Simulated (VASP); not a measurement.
Write the native input for VASP 6.6.1 that does the following.

| Property | Result |
| --- | --- |
| Task | single point |
| Functional | LDA |
| Potentials or basis | VASP PAW LDA potentials, release 64 (Hf_pv, O) |
| Cutoff | 520 eV |
| k mesh | 5 × 7 × 3 |
| Occupations | gaussian, width 0.05 eV |
| Spin | no spin polarisation |
| Dipole correction | no |
| Further INCAR settings | ALGO = Normal; EDIFF = 1e-06; NBANDS = 56 |

The structure of HfO2 lies in POSCAR:

```
HfO2
1.0
    0.0000000000     -4.7888991458      0.0000000000
    0.0000000000      0.0000000000     -3.1858186391
   12.5777982917      0.0000000000      0.0000000000
Hf O
4 8
Direct
    0.0000000000      0.0000000000      0.2275315650
    0.0000000000      0.0000000000      0.6082738090
    0.5000000000      0.5000000000      0.0371604430
    0.5000000000      0.5000000000      0.4179026870
    0.1951075729      0.5000000000      0.6825595041
    0.1951075729      0.5000000000      0.3018172602
    0.6951075729      0.0000000000      0.7243592358
    0.6951075729      0.0000000000      0.3436169918
    0.3048924271      0.0000000000      0.1114461382
    0.3048924271      0.0000000000      0.4921883821
    0.8048924271      0.5000000000      0.1532458698
    0.8048924271      0.5000000000      0.5339881138
```

This cell differs from its parent crystal: the distance across one plane changed.

These files were run (other wordings do the same):

INCAR

```
PREC = Accurate ; ENCUT = 520
EDIFF = 1E-6 ; ISMEAR = 0
SIGMA = 0.05 ; LREAL = F
LASPH = T ; NELM = 60
ALGO = Normal ; ISIF = 2
LWAVE = F ; LCHARG = F
NBANDS = 56
```

KPOINTS

```
regular mesh
0
Gamma
  5 7 3
```

Potentials or basis: VASP PAW LDA potentials, release 64 (Hf_pv, O).

Command:

```console
$ cat potpaw_LDA.64/Hf_pv/POTCAR potpaw_LDA.64/O/POTCAR > POTCAR
$ mpirun -np 1 vasp_std > vasp.out
```

It gave:

The pressure is -4.8 GPa and the largest force is 3.312 eV/Å. The band gap on the k mesh is zero (bands 44 and 45 overlap by 0.09 eV).

Caveat: the cell differs from its parent crystal (the distance across one plane changed); the cell stands under tension; spin-orbit coupling is left out, which moves the levels of the heavy elements; forces of over 1 eV/Å act on the atoms, so gaps and moduli don't describe the material at rest.

Wall time 8.9 min on 1 thread of Intel(R) Xeon(R) 6975P-C (Granite Rapids), on a shared host, peak memory 0.39 GiB.
